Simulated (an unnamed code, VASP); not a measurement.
One calculation of Ag, two programs

Contents of INCAR:

```
SYSTEM = Ag
  PREC = Accurate
  ENCUT = 500
  EDIFF = 1E-6
  ISMEAR = -1
  SIGMA = 0.1
  LREAL = .FALSE.
  LASPH = .TRUE.
  NELM = 120
  ALGO = Normal
  ISIF = 2
  LWAVE = .FALSE.
  LCHARG = .FALSE.
  GGA = RE
  NBANDS = 18
  GGA_COMPAT = .FALSE.
```

File KPOINTS:

```
Automatic mesh
0
G
  16 16 7
  0 0 0
```

The input POSCAR:

```
Ag
1.0
   -2.0578051378      1.6907553991      1.5102551401
    1.6907553991     -2.0578051378      1.5102551401
    3.9146386556      3.9146386556     -2.1825074089
Ag
2
Direct
    0.9580074387      0.0419925613      0.0000000000
    0.7919925613      0.2080074387      0.5000000000
```

Input for the unnamed code:

```yaml
crystal:
  lattice:
    - [-2.0578051378, 1.6907553991, 1.5102551401]
    - [1.6907553991, -2.0578051378, 1.5102551401]
    - [3.9146386556, 3.9146386556, -2.1825074089]
  atoms:
    - { symbol: Ag, position: [0.9580074387, 0.0419925613, 0.0] }
    - { symbol: Ag, position: [0.7919925613, 0.2080074387, 0.5] }
hamiltonian:
  xc: revpbe
  pseudopotentials:
    kind: paw
    paw:
      Ag: "pseudopotentials/Ag.paw"
basis:
  ecutwfc: 420
  fft_grid_basis: typed
kpoints:
  mp_grid: { grid: [16, 16, 7], shift: [0, 0, 0] }
magnetization:
  spin_polarized: false
scf:
  occupations: { method: fermi_dirac, width: 0.1 }
  lower_state_search: "off"
output:
  stress: true
  write_density: true
  write_potential: true
  elf: true
  volumetric_format: npy
```

Alike in both runs: task single point; functional revPBE; k mesh 16 × 16 × 7; occupations fermi-dirac, width 0.1 eV; no spin polarisation.

```csv
,VASP,unnamed code
version,VASP 6.6.1,unnamed code
potentials or method,"VASP PAW PBE potentials, release 64 (Ag)","plane waves (420 eV) with PAW, scalar-relativistic"
plane-wave cutoff (eV),500,420
valence electrons in the cell,22,38
```

The unnamed code gave:

```
pressure (GPa)                                                : -6.3
traceless stress, the component that is largest in VASP (GPa) : -0.31
```

**Question.** Estimate VASP's values.

**Answer.** Pressure (GPa): -6.2; traceless stress, the component that is largest in VASP (GPa): -0.31.

VASP's potentials were made for PBE, not for revPBE. With one functional, cell and mesh, what is left measures potentials, basis and numerics. VASP's potentials hold 22 valence electrons a cell and the unnamed code's 38, so a difference there can come from the potentials and not from the codes.

How long it took:

- unnamed code: 5 s of wall time on 2 threads of an AMD EPYC 9R45 (Zen 5).

Each time is that of a single run on a shared host, so it is rough. A run may also have computed things that aren't shown. The unnamed code was a development build.
